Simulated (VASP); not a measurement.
# Si2P3 (P6/mmm) in VASP: relaxation of cell and atoms with PBE

Aim: the relaxation of cell and atoms of Si2P3 with PBE.

Everything below comes from runs of VASP 6.6.1. Logs are shortened: lines on timing, memory, paths and dates and some standing lists are left out, and cuts for length are marked.

### Step 1. The cell of the first run

It takes space group P6/mmm (No. 191, hexagonal). Conventional cell: a = 4.648 Å, b = 4.648 Å, c = 5.579 Å, α = 90.00°, β = 90.00°, γ = 120.00°. Within 2.8 Å of Si (site symmetry 6mm) lie 1 Si at 2.11 Å and 6 P at 2.55 Å. P (site symmetry mmm) has 4 P at 2.32 Å and 4 Si at 2.55 Å within 3.1 Å.

The cell was generated, and may not be a known phase.

### Step 2. Relaxation of cell and atoms, PBE

The input, INCAR:

```
SYSTEM = Si2P3
PREC = Accurate
ENCUT = 500
EDIFF = 1E-7
ISMEAR = 0
SIGMA = 0.2
LREAL = .FALSE.
LASPH = .TRUE.
NELM = 120
ALGO = Normal
ISIF = 3
LWAVE = .FALSE.
LCHARG = .FALSE.
GGA = PE
IBRION = 2
NSW = 36
EDIFFG = -0.08
GGA_COMPAT = .FALSE.
NELMIN = 4
```

The input, KPOINTS:

```
Automatic mesh
0
G
  4 4 3
  0 0 0
```

The input, POSCAR:

```
Si2P3
1.0
    4.6476344500      0.0000000000      0.0000000000
   -2.3238172200      4.0249695000      0.0000000000
    0.0000000000      0.0000000000      5.5792853400
Si P
2 3
Direct
    0.0000000000      0.0000000000      0.8109298500
    0.0000000000      0.0000000000      0.1890701500
    0.5000000000      0.0000000000      0.0000000000
    0.0000000000      0.5000000000      0.0000000000
    0.5000000000      0.5000000000      0.0000000000
```

Potentials or basis: VASP PAW PBE potentials, release 64 (Si, P).

Command:

```
$ cat potpaw_PBE.64/Si/POTCAR potpaw_PBE.64/P/POTCAR > POTCAR
$ mpirun -np 1 vasp_std > vasp.out
```

OUTCAR:

```text
SYSTEM = Si2P3
   PREC = Accurate
   ENCUT = 500
   EDIFF = 1E-7
   ISMEAR = 0
   LREAL = .FALSE.
   LASPH = .TRUE.
   NELM = 120
   ISIF = 3
   GGA = PE
   IBRION = 2
   NSW = 36
   EDIFFG = -0.08
   NELMIN = 4

 ion  position               nearest neighbor table
   1  0.000  0.000  0.811-   2 2.11   4 2.55   4 2.55   3 2.55   3 2.55   5 2.55   5 2.55
   2  0.000  0.000  0.189-   1 2.11   4 2.55   4 2.55   3 2.55   3 2.55   5 2.55   5 2.55
   3  0.500  0.000  0.000-   5 2.32   5 2.32   4 2.32   4 2.32   1 2.55   1 2.55   2 2.55   2 2.55

   4  0.000  0.500  0.000-   5 2.32   5 2.32   3 2.32   3 2.32   1 2.55   2 2.55   1 2.55   2 2.55

   5  0.500  0.500  0.000-   3 2.32   3 2.32   4 2.32   4 2.32   1 2.55   2 2.55   1 2.55   2 2.55

  LATTYP: Found a hexagonal cell.
 ALAT       =     4.6476344500
 C/A-ratio  =     1.2004570067

  Lattice vectors:

 A1 = (   4.6476344500,   0.0000000000,   0.0000000000)
 A2 = (  -2.3238172200,   4.0249695000,   0.0000000000)
 A3 = (   0.0000000000,   0.0000000000,   5.5792853400)

Analysis of symmetry for initial positions (statically):
=====================================================================
 Subroutine PRICEL returns:
 Original cell was already a primitive cell.

 Routine SETGRP: Setting up the symmetry group for a
 hexagonal supercell.

 Subroutine GETGRP returns: Found 24 space group operations
 (whereof 24 operations were pure point group operations)
 out of a pool of 24 trial point group operations.

The static configuration has the point symmetry D_6h.

Analysis of symmetry for dynamics (positions and initial velocities):
=====================================================================
 Subroutine PRICEL returns:
 Original cell was already a primitive cell.

 Routine SETGRP: Setting up the symmetry group for a
 hexagonal supercell.

 Subroutine GETGRP returns: Found 24 space group operations
 (whereof 24 operations were pure point group operations)
 out of a pool of 24 trial point group operations.

The dynamic configuration has the point symmetry D_6h.

 Subroutine INISYM returns: Found 24 space group operations
 (whereof 24 operations are pure point group operations),
 and found     1 'primitive' translations

----------------------------------------------------------------------------------------

                                     Primitive cell

  volume of cell :     104.3694

  direct lattice vectors                    reciprocal lattice vectors
     4.647634450  0.000000000  0.000000000     0.215163221  0.124224544  0.000000000
    -2.323817220  4.024969500  0.000000000     0.000000000  0.248449088  0.000000000
     0.000000000  0.000000000  5.579285340     0.000000000  0.000000000  0.179234425

  length of vectors
     4.647634450  4.647634446  5.579285340     0.248449087  0.248449088  0.179234425

  position of ions in fractional coordinates (direct lattice)
     0.000000000  0.000000000  0.810929850
     0.000000000  0.000000000  0.189070150
     0.500000000  0.000000000  0.000000000
     1.000000000  0.500000000  0.000000000
     0.500000000  0.500000000  0.000000000

  ion indices of the primitive-cell ions
   primitive index   ion index
                 1           1
                 2           2
                 3           3
                 4           4
                 5           5

----------------------------------------------------------------------------------------

 KPOINTS: Automatic mesh

Automatic generation of k-mesh.
 Grid dimensions read from file:
 generate k-points for:    4    4    3

 Generating k-lattice:

  Cartesian coordinates                     Fractional coordinates (reciprocal lattice)
     0.053790805  0.031056136  0.000000000     0.250000000 -0.000000000  0.000000000
     0.000000000  0.062112272  0.000000000     0.000000000  0.250000000  0.000000000
     0.000000000  0.000000000  0.059744808     0.000000000  0.000000000  0.333333333

  Length of vectors
     0.062112272  0.062112272  0.059744808

  Shift w.r.t. Gamma in fractional coordinates (k-lattice)
     0.000000000  0.000000000  0.000000000

 Subroutine IBZKPT returns following result:
 ===========================================

 Found      8 irreducible k-points:

 Following reciprocal coordinates:
            Coordinates               Weight
  0.000000  0.000000  0.000000      1.000000
  0.250000 -0.000000  0.000000      6.000000
  0.500000 -0.000000  0.000000      3.000000
  0.250000  0.250000  0.000000      6.000000
  0.000000  0.000000  0.333333      2.000000
  0.250000 -0.000000  0.333333     12.000000
  0.500000 -0.000000  0.333333      6.000000
  0.250000  0.250000  0.333333     12.000000
   k-points           NKPTS =      8   k-points in BZ     NKDIM =      8   number of bands    NBANDS=     15
   number of dos      NEDOS =    301   number of ions     NIONS =      5
   total plane-waves  NPLWV =  54432
   dimension x,y,z NGX =    36 NGY =   36 NGZ =   42
   dimension x,y,z NGXF=    72 NGYF=   72 NGZF=   84
   ions per type =               2   3
   NGX,Y,Z   is equivalent  to a cutoff of  12.88, 12.88, 12.51 a.u.
   NGXF,Y,Z  is equivalent  to a cutoff of  25.75, 25.75, 25.03 a.u.
 SYSTEM =  Si2P3
   PREC   = accura    normal or accurate (medium, high low for compatibility)
   ISTART =      0    job   : 0-new  1-cont  2-samecut
   ICHARG =      2    charge: 1-file 2-atom 10-const
   ISPIN  =      1    spin polarized calculation?
   LNONCOLLINEAR =      F non collinear calculations
   LSORBIT =      F    spin-orbit coupling
   LASPH  =      T    aspherical Exc in radial PAW
   ENCUT  =  500.0 eV  36.75 Ry    6.06 a.u.   8.47  8.47 10.17*2*pi/ulx,y,z
   NELM   =    120;   NELMIN=  4; NELMDL= -5     # of ELM steps
   EDIFF  = 0.1E-06   stopping-criterion for ELM
   LREAL  =      F    real-space projection
   EDIFFG = -.8E-01   stopping-criterion for IOM
   NSW    =     36    number of steps for IOM
   IBRION =      2    ionic relax: 0-MD 1-quasi-New 2-CG
   NFREE  =      1    steps in history (QN), initial steepest desc. (CG)
   ISIF   =      3    stress and relaxation
   ISYM   =      2    0-nonsym 1-usesym 2-fastsym
   POTIM  = 0.5000    time-step for ionic-motion
   TEBEG  =    0.0;   TEEND  =   0.0 temperature during run
   PSTRESS=    0.0 pullay stress
   NELECT =      23.0000    total number of electrons
   NUPDOWN=      -1.0000    fix difference up-down
   EMIN   =  10.00;   EMAX   =-10.00  energy-range for DOS
   EFERMI =   0.00;   METHOD = LEGACY
   ISMEAR =     0;   SIGMA  =   0.20  broadening in eV -4-tet -1-fermi 0-gaus
   EFERMI_NEDOS =   21; number of points for ismear=-14 and -15
   IALGO  =     38    algorithm
   IMIX   =      4    mixing-type and parameters
     AMIX     =   0.40;   BMIX     =  1.00
     AMIX_MAG =   1.60;   BMIX_MAG =  1.00
  volume/ion in A,a.u.               =      20.87       140.86
  Fermi-wavevector in a.u.,A,eV,Ry     =   0.988841  1.868638 13.303861  0.977806
  Thomas-Fermi vector in A             =   2.120397
   LORBIT       =      0    0 simple, 1 ext, 2 COOP (PROOUT), +10 PAW based schemes
   GGA     = PE    functional components
   LHFCALC =     F    Hartree Fock is set to
   AEXX    =    0.0000 exact exchange contribution
   IVDW    =     0    specifies the selected vdW correction
   LEPSILON=     F    determine dielectric tensor
   LRPA    =     F    only Hartree local field effects (RPA)
 conjugate gradient relaxation of ions
 non-spin polarized calculation
 Gauss-broadening in eV      SIGMA  =   0.20
  energy-cutoff  :      500.00
  volume of cell :      104.37
 maximum number of plane-waves:      2678
 NGX is ok and might be reduce to    36

--------------------------------------- Ionic step        1  -------------------------------------------

 number of electron      22.9999997 magnetization

 Free energy of the ion-electron system (eV)
  ---------------------------------------------------
  ext. energy  EPLUGINS =         0.00000000
  ---------------------------------------------------
  free energy    TOTEN  =       -21.98154936 eV

  energy without entropy =      -21.91283007  energy(sigma->0) =      -21.94718972

------------------------ aborting loop because EDIFF is reached ----------------------------------------

  FORCE on cell =-STRESS in cart. coord.  units (eV):
  Direction    XX          YY          ZZ          XY          YZ          ZX
  --------------------------------------------------------------------------------------
  -------------------------------------------------------------------------------------
  Total        7.5933249      7.5933249     10.4427028      0.0000000     -0.0000000      0.0000000
  in kB      116.5653411    116.5653410    160.3062190      0.0000001     -0.0000000      0.0000000
  external PRESSURE =     131.1456337 kB  Pullay stress =       0.0000000 kB
[... 388 lines left out ...]
 k-point     8 :       0.2500    0.2500    0.3333
  band No.  band energies     occupation
      1      -5.8557      2.00000
      2      -3.9786      2.00000
      3      -3.9374      2.00000
      4      -1.3791      2.00000
      5       1.6268      2.00000
      6       2.1746      2.00000
      7       2.9482      2.00000
      8       3.9818      2.00000
      9       5.6387      2.00000
     10       6.9749      2.00000
     11       7.2038      2.00000
     12       7.6495      1.99768
     13       8.9182      0.00000
     14      10.3593      0.00000
     15      10.9578      0.00000

[... ionic steps 4 to 20 ...]

--------------------------------------- Ionic step       21  -------------------------------------------

 number of electron      22.9999999 magnetization

------------------------ aborting loop because EDIFF is reached ----------------------------------------

  FORCE on cell =-STRESS in cart. coord.  units (eV):
  Direction    XX          YY          ZZ          XY          YZ          ZX
  --------------------------------------------------------------------------------------
  -------------------------------------------------------------------------------------
  Total        0.1227812      0.1227812      0.8676714      0.0000000      0.0000000      0.0000000
  in kB        2.0209006      2.0209006     14.2813242      0.0000000      0.0000000      0.0000000
  external PRESSURE =       6.1077085 kB  Pullay stress =       0.0000000 kB
[... 63 lines left out ...]
  energy  without entropy=      -23.5006529418  energy(sigma->0) =      -23.52272674

--------------------------------------- Ionic step       23  -------------------------------------------

 number of electron      22.9999999 magnetization

 Free energy of the ion-electron system (eV)
  ---------------------------------------------------
  ext. energy  EPLUGINS =         0.00000000
  ---------------------------------------------------
  free energy    TOTEN  =       -23.54804454 eV

  energy without entropy =      -23.50286417  energy(sigma->0) =      -23.52545436

 E-fermi :   6.0024     XC(G=0):  -9.4642

 val. band max:        5.9908276334   @ k =   0.0000   0.0000   0.3333
 cond. band min:       6.0221027940   @ k =   0.5000  -0.0000   0.0000
 fundamental gap:      0.0312751606
 Fermi energy:         6.0024280421

 k-point     1 :       0.0000    0.0000    0.0000
  band No.  band energies     occupation
      1      -8.8892      2.00000
      2      -2.3276      2.00000
      3      -1.9390      2.00000
      4      -1.9390      2.00000
      5      -1.0629      2.00000
      6      -0.6617      2.00000
      7      -0.6617      2.00000
      8       0.1184      2.00000
      9       1.5869      2.00000
     10       6.5250      0.00022
     11       6.5250      0.00022
     12       6.9064      0.00000
[... 159 lines left out ...]
  FREE ENERGIE OF THE ION-ELECTRON SYSTEM (eV)
  ---------------------------------------------------
  free  energy   TOTEN  =       -23.5480445403 eV

  energy  without entropy=      -23.5028641718  energy(sigma->0) =      -23.52545436

 reached required accuracy - stopping structural energy minimisation
```

Run time: 4.5 min. Hardware: 1 thread of Intel Xeon 8481C, shared host; peak memory 0.22 GiB.

What came out:

```
Free energy                           : -23.5480 eV
Relaxed volume                        : 19.73 Å³/atom
Relaxed cell                          : a = 4.955 Å, b = 4.955 Å, c = 4.638 Å, α = 90.00°, β = 90.00°, γ = 120.00°
Space group after relaxing (to 0.1 Å) : P6/mmm (No. 191)
Energy gained by relaxing             : 313.3 meV/atom
Ionic steps                           : 23
Pressure after relaxing               : -0.1 GPa
Largest force after relaxing          : 0.039 eV/Å
Band gap on the k mesh                : zero (an odd number of electrons rules out a gap without spin polarisation)
```

Forces in eV/Å, atoms in the order of the input:
```
Si   0.000  0.000 -0.039
Si   0.000  0.000  0.039
P    0.000  0.000  0.000
P    0.000  0.000  0.000
P    0.000  0.000  0.000
```

Step by step:
```csv
step,energy change (eV),largest force (eV/Å),pressure (GPa),volume (Å³)
1,0.0000,5.4020,13.11,104.37
2,-0.5445,1.6818,-5.56,132.34
3,-1.1113,0.1322,-0.03,118.16
4,-1.1121,0.0757,0.14,117.87
5,-1.1122,0.0194,0.31,117.59
6,-1.1197,0.1015,-0.26,118.24
7,-1.1201,0.1394,-0.43,118.44
8,-1.1252,0.1829,-0.38,117.67
9,-1.1424,0.3198,-0.25,115.36
10,-1.1865,0.6459,-0.04,110.71
11,-1.4309,1.0577,0.45,101.33
12,0.7920,9.4673,21.92,82.22
13,-1.3915,1.7304,1.50,99.90
14,-1.3934,0.3573,6.04,91.11
15,-1.4759,1.5856,2.77,96.14
16,-1.4758,1.1084,4.26,93.36
17,-1.4860,1.3227,3.64,94.37
18,-1.4827,1.2257,3.93,93.88
19,-1.5233,0.7490,2.85,94.90
20,-1.5604,0.2904,0.49,97.49
21,-1.5606,0.2378,0.61,97.34
22,-1.5633,0.1643,0.41,97.66
23,-1.5665,0.0392,-0.15,98.64
```

Final structure:
```
Si P
1.0
     4.95531    0.00000    0.00000
    -2.47765    4.29142    0.00000
     0.00000    0.00000    4.63843
Si P
2 3
Direct
  0.00000 0.00000 0.75288
  0.00000 0.00000 0.24712
  0.50000 0.00000 0.00000
  0.00000 0.50000 0.00000
  0.50000 0.50000 0.00000
```

Caveat: the k points lie up to 0.45 Å⁻¹ apart in the final cell, too coarse for converged energies and pressures of a metal; a cell axis changed by over 15 % at a fixed basis, so the end point is rough; an odd number of electrons without spin polarisation forces a metal; a magnetic or distorted state may lie lower; the relaxation stopped at a loose force limit of 0.08 eV/Å, so its end isn't a converged minimum.

The gap in the log of VASP goes by the Fermi energy; the results here count the filled bands.